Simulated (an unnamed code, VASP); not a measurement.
## AlCoC4N4 in VASP and in the unnamed code

```
Al Co C N
1.0
     5.80266    0.00000    0.00000
     0.00000    5.80266    0.00000
     0.00000    0.00000    5.80266
Al Co C N
1 1 4 4
Cartesian
  0.0000 0.0000 0.0000
  2.9013 2.9013 2.9013
  1.1334 1.1334 1.1334
  1.1334 4.6693 4.6693
  4.6693 1.1334 4.6693
  4.6693 4.6693 1.1334
  1.8083 1.8083 1.8083
  1.8083 3.9943 3.9943
  3.9943 1.8083 3.9943
  3.9943 3.9943 1.8083
```

Alike in both runs: functional PBE; k mesh 4 × 4 × 4; occupations gaussian, width 0.1 eV; collinear spin.

The unnamed code relaxed the structure, and its values are those at the end. VASP's run is a single point on that final structure, the one shown.

|  | VASP | unnamed code |
| --- | --- | --- |
| version | VASP 6.6.1 | unnamed code |
| potentials or method | VASP PAW PBE potentials, release 64 (Al, Co_sv, C, N) | scalar-relativistic, plane waves, PAW |
| plane-wave cutoff (eV) | 700 | 420 |
| valence electrons in the cell | 56 | 56 |

```csv
,VASP,unnamed code,unnamed code less VASP
gap on the k mesh at the Fermi level (eV),none,none,-
pressure (GPa),0.4,0.3,-0.10
rms of the force components (eV/Å),0.186,0.012,-0.1742
net moment per atom (μB),0.20,0.20,0.000
size of the moment on the site where the two differ most (μB),1.85,1.74,-0.105
```

Site moments also hang on the region over which each program counts them. A gap of «none» marks a metal or a gap that the smearing closes. One of these differences is far larger than is usual between the two programs; its cause wasn't traced. The functional is the same, so the differences come from potentials, cutoffs and numerics.

Noted on VASP's run: the standard files for N, O and F lose accuracy on very short bonds.

Run times:

|  | VASP | unnamed code |
| --- | --- | --- |
| wall time | not given | 34 s |
| run on | 1 core | 1 thread |
| processor | Intel Xeon 6975P-C (Granite Rapids) | Intel Xeon 6975P-C (Granite Rapids) |
| launch command | `mpirun -np 1 vasp_std > vasp.out` | `dft run input.yaml --threads 1 --pin off --max-ram 2560MiB --backend cpu --events-out ev --progress --plain --runs-dir out` |

Each time is that of a single run on a shared host, so it is rough. The unnamed code's time covers its whole relaxation, of 4 steps. The unnamed code was a development build.
